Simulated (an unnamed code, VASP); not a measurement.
# One calculation of NiO, two programs

Contents of POSCAR:

```
NiO
1.0
    0.0000000000      2.0913095100      2.0913095100
    2.0913095100      0.0000000000      2.0913095100
    2.0913095100      2.0913095100      0.0000000000
Ni O
1 1
Direct
    0.0000000000      0.0000000000      0.0000000000
    0.5000000000      0.5000000000      0.5000000000
```

INCAR.step1

```
SYSTEM = NiO
ALGO = Normal
EDIFF = 1E-5
ENCUT = 580
GGA = PE
GGA_COMPAT = .FALSE.
ISIF = 2
ISMEAR = -1
ISPIN = 2
LASPH = .TRUE.
LMAXMIX = 4
LORBIT = 11
LREAL = .FALSE.
LWAVE = .TRUE.
MAGMOM = 1 0
NBANDS = 23
NELM = 200
PREC = Accurate
SIGMA = 0.05
```

File INCAR.step2:

```
SYSTEM = NiO
AEXX = 0.25
ALGO = Normal
EDIFF = 1E-6
ENCUT = 580
GGA_COMPAT = .FALSE.
ISIF = 2
ISMEAR = -1
ISPIN = 2
ISTART = 1
LASPH = .TRUE.
LCHARG = .TRUE.
LELF = .TRUE.
LHFCALC = .TRUE.
LMAXMIX = 4
LMIXTAU = .TRUE.
LORBIT = 11
LREAL = .FALSE.
LVHAR = .TRUE.
LWAVE = .FALSE.
MAGMOM = 1 0
METAGGA = R2SCAN
NBANDS = 23
NELM = 200
PREC = Accurate
PRECFOCK = Normal
SIGMA = 0.05
```

The input KPOINTS:

```
k-points
0
G
  6 6 6
  0 0 0
```

File input.yaml:

```yaml
crystal:
  lattice:
    - [0.0, 2.09130951, 2.09130951]
    - [2.09130951, 0.0, 2.09130951]
    - [2.09130951, 2.09130951, 0.0]
  atoms:
    - { symbol: Ni, position: [0.0, 0.0, 0.0], spin: 1.0 }
    - { symbol: O, position: [0.5, 0.5, 0.5] }
hamiltonian:
  xc: r2scan0
  pseudopotentials: { kind: paw }
magnetization:
  spin_polarized: true
kpoints:
  mp_grid: { grid: [6, 6, 6] }
scf:
  occupations: { method: fermi_dirac, width: 0.05 }
  n_extra_bands: 6
output:
  forces: true
  stress: true
  eigenvalues: true
  dos: { projected: true, de: 0.05 }
  write_density: true
  write_potential: true
  elf: true
  volumetric_format: npy
```

Alike in both runs: functional r2SCAN0; k mesh 6 × 6 × 6; occupations fermi-dirac, width 0.05 eV; collinear spin.

```csv
,VASP,unnamed code
version,VASP 6.6.1,unnamed code
potentials or method,"VASP PAW PBE potentials, release 64 (Ni_sv_GW, O)",unnamed-code PAW
plane-wave cutoff (eV),580,500
valence electrons in the cell,24,24
task,single point,projected density of states
```

```tsv
	VASP	unnamed code	unnamed code less VASP
gap on the k mesh at the Fermi level (eV)	4.87	4.84	-0.030
least direct gap on the mesh (eV)	6.01	5.95	-0.056
net moment per atom (μB)	1.00	1.00	0.000
size of the moment on the site where the two differ most (μB)	1.79	1.76	-0.032
```

VASP's potentials were made for PBE, not for r2SCAN0. Site moments also hang on the region over which each program counts them. With one functional, cell and mesh, what is left measures potentials, basis and numerics.

The k mesh is coarse, so the values compare programs but aren't converged. Noted on the unnamed code's run: the magnetic or orbital state may not be the lowest.

Cost of the runs:

- unnamed code: 29 s of wall time on 2 threads of an Arm Neoverse V1, started by `dft run input.yaml --threads 2 --pin off --max-ram 5632MiB --backend cpu --events-out ev --progress --plain --runs-dir out`.

Each time is that of a single run on a host shared with other jobs, which can slow it. A time includes anything else that the run computed. The unnamed code was a development build.
